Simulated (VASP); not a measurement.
Set up this calculation in VASP 6.6.1, as the native input.

```yaml
Task: single point
Functional: PBE
Potentials_or_basis: VASP PAW PBE potentials, release 64 (Mn_pv, O)
Cutoff: 520 eV
k_mesh: 12 × 12 × 3
Occupations: gaussian, width 0.02 eV
Spin: collinear spin, antiferromagnetic start
Starting_moments: "[4.0, -4.0, 0.0, 0.0, 0.0, 0.0] μB"
Hubbard_terms: Mn d U = 3.9 eV
Dipole_correction: no
Further_INCAR_settings: ALGO = Normal; EDIFF = 1e-06; NBANDS = 38
```

The structure of MnO2 lies in POSCAR:

```
MnO2
1.0
    3.0186084517      0.0000000000      0.0000000000
   -1.5093042259      2.6141916033      0.0000000000
    0.0000000000      0.0000000000      9.7247446044
Mn O
2 4
Direct
    0.0000000000      0.0000000000      0.2500000000
    0.0000000000      0.0000000000      0.7500000000
    0.6666666667      0.3333333333      0.1468537150
    0.3333333333      0.6666666667      0.3531462850
    0.6666666667      0.3333333333      0.6468537150
    0.3333333333      0.6666666667      0.8531462850
```

One way to write it, as run:

INCAR

```
PREC = Accurate
ENCUT = 520
EDIFF = 1E-6
ISMEAR = 0
SIGMA = 0.02
LREAL = False
LASPH = True
NELM = 150
ALGO = Normal
ISIF = 2
LWAVE = False
LCHARG = False
ISPIN = 2
MAGMOM = 4 -4 0 0 0 0
LORBIT = 11
LMAXMIX = 4
LDAU = True
LDAUTYPE = 2
LDAUL = 2 -1
LDAUU = 3.9 0
LDAUJ = 0 0
LDAUPRINT = 1
GGA = PE
NBANDS = 38
```

KPOINTS

```
Automatic mesh
0
Gamma
  12 12 3
```

Potentials or basis: VASP PAW PBE potentials, release 64 (Mn_pv, O).

Command:

```console
$ cat potpaw_PBE.64/Mn_pv/POTCAR potpaw_PBE.64/O/POTCAR > POTCAR
$ mpirun -np 1 vasp_std > vasp.out
```

It gave:

```
Pressure                                              : -12.5 GPa
Largest force                                         : 1.207 eV/Å
Band gap on the k mesh                                : 1.37 eV
Net moment                                            : 0.00 μB per cell
Site moments                                          : Mn +3.47, -3.47; O -0.23, +0.23 (each value once) μB
Valence electrons inside the program's atomic spheres : Mn 11.39; O 4.92
```

Caveat: the cell stands under tension; forces of over 1 eV/Å act on the atoms, so gaps and moduli don't describe the material at rest.

Wall time 2 min on 1 thread of Intel(R) Xeon(R) 6975P-C (Granite Rapids), with other jobs on the host, peak memory 0.35 GiB.
